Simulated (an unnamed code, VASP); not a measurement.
# One calculation of W, two programs

The input INCAR:

```
PREC = Accurate
ENCUT = 600
EDIFF = 1E-6
ISMEAR = 0
SIGMA = 0.1
LREAL = False
LASPH = True
NELM = 80
ALGO = Normal
ISIF = 3
LWAVE = False
LCHARG = False
GGA = CA
IBRION = 2
NSW = 100
EDIFFG = -0.002
```

Contents of KPOINTS:

```
Automatic mesh
0
Gamma
  16 16 16
```

Contents of POSCAR:

```
W
1.0
   -1.5689684577      1.5689684577      1.5689684577
    1.5689684577     -1.5689684577      1.5689684577
    1.5689684577      1.5689684577     -1.5689684577
W
1
Direct
    0.0000000000      0.0000000000      0.0000000000
```

Input for the unnamed code:

```yaml
crystal:
  lattice:
    - [-1.5689684577, 1.5689684577, 1.5689684577]
    - [1.5689684577, -1.5689684577, 1.5689684577]
    - [1.5689684577, 1.5689684577, -1.5689684577]
  atoms:
    - { symbol: W, position: [0.0, 0.0, 0.0] }
basis:
  ecutwfc: 420
kpoints:
  mp_grid: { grid: [16, 16, 16] }
hamiltonian:
  xc: lda
  pseudopotentials: { kind: paw, paw: { folder: soft_1 } }
scf:
  occupations: { method: gaussian, width: 0.1 }
output:
  forces: true
  stress: true
  eigenvalues: true
  write_density: true
  write_potential: true
  elf: true
  volumetric_format: npy
relax:
  adjacent_minimum: "off"
  f_tol: 0.002
  max_steps: 80
  cell: { stress_tol: 0.02 }
```

Alike in both runs: task relaxation of cell and atoms; functional LDA; k mesh 16 × 16 × 16; occupations gaussian, width 0.1 eV; no spin polarisation.

|  | VASP | unnamed code |
| --- | --- | --- |
| version | VASP 6.6.1 | unnamed code |
| potentials or method | VASP PAW LDA potentials, release 64 (W_sv), cutoff 600 eV | scalar-relativistic, plane waves, PAW |
| valence electrons in the cell | 14 | 14 |

```csv
,VASP,unnamed code,unnamed code less VASP
"gap on the k mesh at the Fermi level, each at its own relaxed structure (eV)",none,none,-
relaxed volume (Å³/atom),15.49,15.40,-0.088
relaxed cell length with the largest relative difference (Å),2.720,2.715,-0.0052
```

LDA's correlation is that of Perdew and Zunger in VASP and of Perdew and Wang (1992) in the unnamed code. A gap of «none» marks a metal or a gap that the smearing closes.

Spin-orbit coupling is off throughout.

Time and hardware:

- unnamed code: 2.2 s of wall time on 4 threads of an Arm Neoverse V1, started by `dft run input.yaml --threads 4 --pin off --max-ram 10240MiB --backend cpu --events-out ev --progress --plain --runs-dir out`.

Each run was timed once on a shared host, so it is rough. The unnamed code's time covers its whole relaxation, of 4 steps. The unnamed code was a development build.
